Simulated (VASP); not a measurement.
# In2Bi (P6/mmm) in VASP: further runs

Runs on In2Bi. Level: LDA. Tasks: single point.

All numbers are computed with VASP 6.6.1; they aren't measurements. Logs are shortened: lines on timing, memory, paths and dates and some standing lists are left out, and cuts for length are marked.

## (1) The cell of the first run

The structure is hexagonal, space group P6/mmm (No. 191). Conventional cell: a = 5.498 Å, b = 5.498 Å, c = 3.241 Å, α = 90.00°, β = 90.00°, γ = 120.00°. In (site symmetry -6m2) has 5 In at 3.17 to 3.24 Å and 6 Bi at 3.56 Å within 4.2 Å. Within 4.3 Å of Bi (site symmetry 6/mmm) lie 2 Bi at 3.24 Å and 12 In at 3.56 Å.

## (2) Single point, LDA

Contents of INCAR:

```
  ALGO = Normal
  EDIFF = 1E-6
  ENCUT = 520
  ISIF = 2
  ISMEAR = 1
  LASPH = T
  LCHARG = F
  LREAL = F
  LWAVE = F
  NBANDS = 28
  NELM = 60
  PREC = Accurate
  SIGMA = 0.1
```

Contents of KPOINTS:

```
k-points
0
Gamma
  6 6 9
```

Contents of POSCAR:

```
In2Bi
1.0
    5.4977326069      0.0000000000      0.0000000000
   -2.7488663035      4.7611761008      0.0000000000
    0.0000000000      0.0000000000      3.2408675800
In Bi
2 1
Direct
    0.6666666667      0.3333333333      0.5000000000
    0.3333333333      0.6666666667      0.5000000000
    0.0000000000      0.0000000000      0.0000000000
```

Potentials or basis: VASP PAW LDA potentials, release 64 (In_d, Bi_d).

Launch:

```console
$ cat potpaw_LDA.64/In_d/POTCAR potpaw_LDA.64/Bi_d/POTCAR > POTCAR
$ mpirun -np 1 vasp_std > vasp.out
```

OUTCAR:

```text
EDIFF = 1E-6
   ENCUT = 520
   ISIF = 2
   ISMEAR = 1
   LASPH = T
   LREAL = F
   NELM = 60
   PREC = Accurate

 ion  position               nearest neighbor table
   1  0.667  0.333  0.500-   2 3.17   2 3.17   2 3.17   3 3.56   3 3.56   3 3.56   3 3.56   3 3.56
                             3 3.56
   2  0.333  0.667  0.500-   1 3.17   1 3.17   1 3.17   3 3.56   3 3.56   3 3.56   3 3.56   3 3.56
                             3 3.56
   3  0.000  0.000  0.000-   1 3.56   2 3.56   1 3.56   2 3.56   1 3.56   1 3.56   2 3.56   2 3.56
                             1 3.56   1 3.56   2 3.56   2 3.56

  LATTYP: Found a hexagonal cell.
 ALAT       =     5.4977326069
 C/A-ratio  =     0.5894916708

  Lattice vectors:

 A1 = (   5.4977326069,   0.0000000000,   0.0000000000)
 A2 = (  -2.7488663035,   4.7611761008,   0.0000000000)
 A3 = (   0.0000000000,   0.0000000000,   3.2408675800)

Analysis of symmetry for initial positions (statically):
=====================================================================
 Subroutine PRICEL returns:
 Original cell was already a primitive cell.

 Routine SETGRP: Setting up the symmetry group for a
 hexagonal supercell.

 Subroutine GETGRP returns: Found 24 space group operations
 (whereof 24 operations were pure point group operations)
 out of a pool of 24 trial point group operations.

The static configuration has the point symmetry D_6h.

Analysis of symmetry for dynamics (positions and initial velocities):
=====================================================================
 Subroutine PRICEL returns:
 Original cell was already a primitive cell.

 Routine SETGRP: Setting up the symmetry group for a
 hexagonal supercell.

 Subroutine GETGRP returns: Found 24 space group operations
 (whereof 24 operations were pure point group operations)
 out of a pool of 24 trial point group operations.

The dynamic configuration has the point symmetry D_6h.

 Subroutine INISYM returns: Found 24 space group operations
 (whereof 24 operations are pure point group operations),
 and found     1 'primitive' translations

----------------------------------------------------------------------------------------

                                     Primitive cell

  volume of cell :      84.8319
[... 86 lines left out ...]
   LNONCOLLINEAR =      F non collinear calculations
   LSORBIT =      F    spin-orbit coupling
   LASPH  =      T    aspherical Exc in radial PAW
   ENCUT  =  520.0 eV  38.22 Ry    6.18 a.u.  10.22 10.22  6.03*2*pi/ulx,y,z
   NELM   =     60;   NELMIN=  2; NELMDL= -5     # of ELM steps
   EDIFF  = 0.1E-05   stopping-criterion for ELM
   LREAL  =      F    real-space projection
   EDIFFG = 0.1E-04   stopping-criterion for IOM
   NSW    =      0    number of steps for IOM
   IBRION =     -1    ionic relax: 0-MD 1-quasi-New 2-CG
   NFREE  =      0    steps in history (QN), initial steepest desc. (CG)
   ISIF   =      2    stress and relaxation
   ISYM   =      2    0-nonsym 1-usesym 2-fastsym
   POTIM  = 0.5000    time-step for ionic-motion
   TEBEG  =    0.0;   TEEND  =   0.0 temperature during run
   PSTRESS=    0.0 pullay stress
   NELECT =      41.0000    total number of electrons
   NUPDOWN=      -1.0000    fix difference up-down
   EMIN   =  10.00;   EMAX   =-10.00  energy-range for DOS
   EFERMI =   0.00;   METHOD = LEGACY
   ISMEAR =     1;   SIGMA  =   0.10  broadening in eV -4-tet -1-fermi 0-gaus
   EFERMI_NEDOS =   21; number of points for ismear=-14 and -15
   IALGO  =     38    algorithm
   IMIX   =      4    mixing-type and parameters
     AMIX     =   0.40;   BMIX     =  1.00
     AMIX_MAG =   1.60;   BMIX_MAG =  1.00
  volume/ion in A,a.u.               =      28.28       190.82
  Fermi-wavevector in a.u.,A,eV,Ry     =   1.284743  2.427813 22.457309  1.650566
  Thomas-Fermi vector in A             =   2.416919
   LORBIT       =      0    0 simple, 1 ext, 2 COOP (PROOUT), +10 PAW based schemes
   GGA     = CA    functional components
   LHFCALC =     F    Hartree Fock is set to
   AEXX    =    0.0000 exact exchange contribution
   IVDW    =     0    specifies the selected vdW correction
   LEPSILON=     F    determine dielectric tensor
   LRPA    =     F    only Hartree local field effects (RPA)
 non-spin polarized calculation
 Methfessel and Paxton  Order N= 1 SIGMA  =   0.10
  energy-cutoff  :      520.00
  volume of cell :       84.83
 maximum number of plane-waves:      2307
 NGX is ok and might be reduce to    42

 number of electron      40.9999999 magnetization

 Free energy of the ion-electron system (eV)
  ---------------------------------------------------
  ext. energy  EPLUGINS =         0.00000000
  ---------------------------------------------------
  free energy    TOTEN  =       -10.77438115 eV

  energy without entropy =      -10.77541689  energy(sigma->0) =      -10.77472640

 E-fermi :   6.9766     XC(G=0): -10.4391

 val. band max:        6.9553191331   @ k =   0.1667  -0.0000   0.2222
 cond. band min:       7.0303965299   @ k =   0.1667  -0.0000   0.1111
 fundamental gap:      0.0750773968
 Fermi energy:         6.9765553198

 k-point     1 :       0.0000    0.0000    0.0000
  band No.  band energies     occupation
      1     -15.7101      2.00000
      2     -15.5140      2.00000
      3     -15.5140      2.00000
      4     -15.4835      2.00000
      5     -15.4835      2.00000
      6      -7.5599      2.00000
[... 733 lines left out ...]
     27      12.7502      0.00000
     28      14.8250      0.00000

 [... further k-points ...]

------------------------ aborting loop because EDIFF is reached ----------------------------------------

  FORCE on cell =-STRESS in cart. coord.  units (eV):
  Direction    XX          YY          ZZ          XY          YZ          ZX
  --------------------------------------------------------------------------------------
  -------------------------------------------------------------------------------------
  Total       -1.2696070     -1.2696070     -0.2548045      0.0000000     -0.0000000      0.0000000
  in kB      -23.9784293    -23.9784293     -4.8123643      0.0000000     -0.0000000      0.0000000
  external PRESSURE =     -17.5897410 kB  Pullay stress =       0.0000000 kB

 VOLUME and BASIS-vectors are now :
 -----------------------------------------------------------------------------
  energy-cutoff  :      520.00
  volume of cell :       84.83
      direct lattice vectors                 reciprocal lattice vectors
     5.497732607  0.000000000  0.000000000     0.181893168  0.105016069  0.000000000
    -2.748866303  4.761176101  0.000000000     0.000000000  0.210032139  0.000000000
     0.000000000  0.000000000  3.240867580     0.000000000  0.000000000  0.308559352

 POSITION                                       TOTAL-FORCE (eV/Angst)
 -----------------------------------------------------------------------------------
      2.74887      1.58706      1.62043         0.000000     -0.000000      0.000000
     -0.00000      3.17412      1.62043        -0.000000      0.000000     -0.000000
      0.00000      0.00000      0.00000        -0.000000     -0.000000     -0.000000
 -----------------------------------------------------------------------------------
    total drift:                                0.000000      0.000000     -0.000000

  FREE ENERGIE OF THE ION-ELECTRON SYSTEM (eV)
  ---------------------------------------------------
  free  energy   TOTEN  =       -10.7743811489 eV

  energy  without entropy=      -10.7754168922  energy(sigma->0) =      -10.77472640
```

OSZICAR:

```text
N       E                     dE             d eps       ncg     rms          rms(c)
DAV:   1     0.402555189110E+03    0.40256E+03   -0.20361E+04  1960   0.193E+03
DAV:   2     0.290320572849E+02   -0.37352E+03   -0.36809E+03  1968   0.470E+02
DAV:   3    -0.923539429664E+01   -0.38267E+02   -0.37826E+02  2316   0.173E+02
DAV:   4    -0.107533422124E+02   -0.15179E+01   -0.15022E+01  2336   0.374E+01
DAV:   5    -0.108356975389E+02   -0.82355E-01   -0.82349E-01  2920   0.738E+00    0.325E+00
DAV:   6    -0.107872156926E+02    0.48482E-01   -0.10248E-01  2484   0.408E+00    0.151E+00
DAV:   7    -0.107755090808E+02    0.11707E-01   -0.26614E-02  2640   0.180E+00    0.330E-01
DAV:   8    -0.107744343110E+02    0.10748E-02   -0.15759E-03  2440   0.425E-01    0.623E-02
DAV:   9    -0.107743812843E+02    0.53027E-04   -0.11091E-04  2764   0.123E-01    0.152E-02
DAV:  10    -0.107743811489E+02    0.13541E-06   -0.58417E-06  2052   0.252E-02
   1 F= -.10774381E+02 E0= -.10774726E+02  d E =0.103574E-02
```

It took 48 s on 1 thread of Oxide Virtual Turin-like, shared host; peak memory 0.18 GiB.

What came out:

- Free energy: -10.7744 eV
- Pressure: -1.8 GPa
- Band gap on the k mesh: zero (an odd number of electrons rules out a gap without spin polarisation)

Caveat: spin-orbit coupling is left out, which moves the levels of the heavy elements.

## (3) Single point, LDA

This run uses another cell than the first one, of 28.88 Å³/atom.

Contents of INCAR:

```
PREC = Accurate
ENCUT = 520
EDIFF = 1E-6
ISMEAR = 1
SIGMA = 0.1
LREAL = F
LASPH = T
NELM = 100
ALGO = Normal
ISIF = 2
LWAVE = F
LCHARG = F
GGA = CA
NBANDS = 28
```

Contents of KPOINTS:

```
Automatic mesh
0
Gamma
  6 6 9
```

Contents of POSCAR:

```
In2Bi
1.0
    5.5364503094      0.0000000000      0.0000000000
   -2.7682251547      4.7947066147      0.0000000000
    0.0000000000      0.0000000000      3.2636913431
In Bi
2 1
Direct
    0.6666666667      0.3333333333      0.5000000000
    0.3333333333      0.6666666667      0.5000000000
    0.0000000000      0.0000000000      0.0000000000
```

Potentials or basis: VASP PAW LDA potentials, release 64 (In_d, Bi_d).

Launch:

```console
$ cat potpaw_LDA.64/In_d/POTCAR potpaw_LDA.64/Bi_d/POTCAR > POTCAR
$ mpirun -np 1 vasp_std > vasp.out
```

OUTCAR:

```text
PREC = Accurate
   ENCUT = 520
   EDIFF = 1E-6
   ISMEAR = 1
   LREAL = F
   LASPH = T
   NELM = 100
   ISIF = 2
   GGA = CA

 ion  position               nearest neighbor table
   1  0.667  0.333  0.500-   2 3.20   2 3.20   2 3.20   3 3.59   3 3.59   3 3.59   3 3.59   3 3.59
                             3 3.59
   2  0.333  0.667  0.500-   1 3.20   1 3.20   1 3.20   3 3.59   3 3.59   3 3.59   3 3.59   3 3.59
                             3 3.59
   3  0.000  0.000  0.000-   1 3.59   2 3.59   1 3.59   2 3.59   2 3.59   2 3.59   1 3.59   1 3.59
                             1 3.59   1 3.59   2 3.59   2 3.59

  LATTYP: Found a hexagonal cell.
 ALAT       =     5.5364503094
 C/A-ratio  =     0.5894916708

  Lattice vectors:

 A1 = (   5.5364503094,   0.0000000000,   0.0000000000)
 A2 = (  -2.7682251547,   4.7947066147,   0.0000000000)
 A3 = (   0.0000000000,   0.0000000000,   3.2636913431)

Analysis of symmetry for initial positions (statically):
=====================================================================
 Subroutine PRICEL returns:
 Original cell was already a primitive cell.

 Routine SETGRP: Setting up the symmetry group for a
 hexagonal supercell.

[... 168 lines left out ...]

 E-fermi :   6.7464     XC(G=0): -10.3396

 val. band max:        6.7306456543   @ k =   0.1667   0.0000   0.2222
 cond. band min:       6.8161701185   @ k =   0.1667   0.0000   0.1111
 fundamental gap:      0.0855244642
 Fermi energy:         6.7464068439

 k-point     1 :       0.0000    0.0000    0.0000
  band No.  band energies     occupation
      1     -15.9166      2.00000
      2     -15.7321      2.00000
      3     -15.7321      2.00000
      4     -15.7049      2.00000
      5     -15.7049      2.00000
      6      -7.7754      2.00000
[... 733 lines left out ...]
     27      12.4257      0.00000
     28      14.5203      0.00000

 [... further k-points ...]

------------------------ aborting loop because EDIFF is reached ----------------------------------------

  FORCE on cell =-STRESS in cart. coord.  units (eV):
  Direction    XX          YY          ZZ          XY          YZ          ZX
  --------------------------------------------------------------------------------------
  -------------------------------------------------------------------------------------
  Total       -1.7128937     -1.7128937     -0.6768945     -0.0000000      0.0000000      0.0000000
  in kB      -31.6765931    -31.6765931    -12.5178304     -0.0000000      0.0000000      0.0000000
  external PRESSURE =     -25.2903389 kB  Pullay stress =       0.0000000 kB

 VOLUME and BASIS-vectors are now :
 -----------------------------------------------------------------------------
  energy-cutoff  :      520.00
  volume of cell :       86.64
      direct lattice vectors                 reciprocal lattice vectors
     5.536450309  0.000000000  0.000000000     0.180621146  0.104281667  0.000000000
    -2.768225155  4.794706615  0.000000000     0.000000000  0.208563335  0.000000000
     0.000000000  0.000000000  3.263691343     0.000000000  0.000000000  0.306401524

 POSITION                                       TOTAL-FORCE (eV/Angst)
 -----------------------------------------------------------------------------------
      2.76823      1.59824      1.63185        -0.000000      0.000000      0.000000
     -0.00000      3.19647      1.63185         0.000000      0.000000      0.000000
      0.00000      0.00000      0.00000         0.000000      0.000000      0.000000
 -----------------------------------------------------------------------------------
    total drift:                                0.000000      0.000000     -0.000000

  FREE ENERGIE OF THE ION-ELECTRON SYSTEM (eV)
  ---------------------------------------------------
  free  energy   TOTEN  =       -10.7509064060 eV

  energy  without entropy=      -10.7525428887  energy(sigma->0) =      -10.75145190
```

OSZICAR:

```text
N       E                     dE             d eps       ncg     rms          rms(c)
DAV:   1     0.400192263667E+03    0.40019E+03   -0.20226E+04  1960   0.192E+03
DAV:   2     0.279164277995E+02   -0.37228E+03   -0.36647E+03  1968   0.463E+02
DAV:   3    -0.921061016982E+01   -0.37127E+02   -0.36750E+02  2316   0.170E+02
DAV:   4    -0.107230745907E+02   -0.15125E+01   -0.15101E+01  2300   0.372E+01
DAV:   5    -0.108099957994E+02   -0.86921E-01   -0.86917E-01  2936   0.761E+00    0.313E+00
DAV:   6    -0.107631991115E+02    0.46797E-01   -0.10027E-01  2496   0.398E+00    0.144E+00
DAV:   7    -0.107519995034E+02    0.11200E-01   -0.25956E-02  2644   0.176E+00    0.327E-01
DAV:   8    -0.107509467980E+02    0.10527E-02   -0.15632E-03  2472   0.426E-01    0.543E-02
DAV:   9    -0.107509067422E+02    0.40056E-04   -0.10104E-04  2748   0.116E-01    0.147E-02
DAV:  10    -0.107509064060E+02    0.33619E-06   -0.60098E-06  2176   0.258E-02
   1 F= -.10750906E+02 E0= -.10751452E+02  d E =0.163648E-02
```

It took 43 s on 1 thread of Oxide Virtual Turin-like, shared host; peak memory 0.18 GiB.

What came out:

| Quantity | Value |
| --- | --- |
| Free energy | -10.7509 eV |
| Pressure | -2.5 GPa |
| Band gap on the k mesh | zero (an odd number of electrons rules out a gap without spin polarisation) |

Stress tensor (GPa, compression positive):
```
-3.17  0.00  0.00
 0.00 -3.17  0.00
 0.00  0.00 -1.25
```

Levels at points of the mesh, in eV from the Fermi level:
```tsv
k point	band 19	band 20	band 21	band 22	band 23	band 24
(0.00, 0.00, 0.00)	-2.31	-2.31	-1.01	-1.01	3.73	7.83
(0.50, 0.00, 0.00)	-3.67	1.23	1.87	2.98	4.14	4.54
```

Caveat: spin-orbit coupling is left out, which moves the levels of the heavy elements.

## (4) Single point, LDA

This run uses another cell than the first one, of 29.48 Å³/atom.

Contents of INCAR:

```
PREC = Accurate ; ENCUT = 520
EDIFF = 1E-6 ; ISMEAR = 1
SIGMA = 0.1 ; LREAL = False
LASPH = True ; NELM = 60
ALGO = Normal ; ISIF = 2
LWAVE = False ; LCHARG = False
GGA = CA ; NBANDS = 28
```

KPOINTS is that of step 3.

Contents of POSCAR:

```
In2Bi
1.0
    5.5746339319      0.0000000000      0.0000000000
   -2.7873169659      4.8277746018      0.0000000000
    0.0000000000      0.0000000000      3.2862002706
In Bi
2 1
Direct
    0.6666666667      0.3333333333      0.5000000000
    0.3333333333      0.6666666667      0.5000000000
    0.0000000000      0.0000000000      0.0000000000
```

Launch:

```console
$ cat potpaw_LDA.64/In_d/POTCAR potpaw_LDA.64/Bi_d/POTCAR > POTCAR
$ mpirun -np 1 vasp_std > vasp.out
```

Run time: 44 s. Hardware: 1 thread of Oxide Virtual Turin-like, shared host; peak memory 0.17 GiB.

Results (log left out):

| Item | Value |
| --- | --- |
| Free energy | -10.7192 eV |
| Pressure | -3.2 GPa |
| Band gap on the k mesh | zero (an odd number of electrons rules out a gap without spin polarisation) |

Stress tensor (GPa, compression positive):
```
-3.83  0.00  0.00
 0.00 -3.83  0.00
 0.00  0.00 -1.98
```

Levels at points of the mesh, in eV from the Fermi level:
| k point | band 17 | band 18 | band 19 | band 20 | band 21 | band 22 | band 23 | band 24 | band 25 | band 26 |
| --- | --- | --- | --- | --- | --- | --- | --- | --- | --- | --- |
| (0.00, 0.00, 0.00) | -6.23 | -3.03 | -2.27 | -2.27 | -0.97 | -0.97 | 3.66 | 7.73 | 8.20 | 8.20 |
| (0.50, 0.00, 0.00) | -7.27 | -5.10 | -3.59 | 1.16 | 1.81 | 2.92 | 4.10 | 4.43 | 4.97 | 6.98 |

Caveat: the cell stands under tension; spin-orbit coupling is left out, which moves the levels of the heavy elements.

(Part 1 of 2 ends here.)

The gap in the log of VASP goes by the Fermi energy; the results here count the filled bands.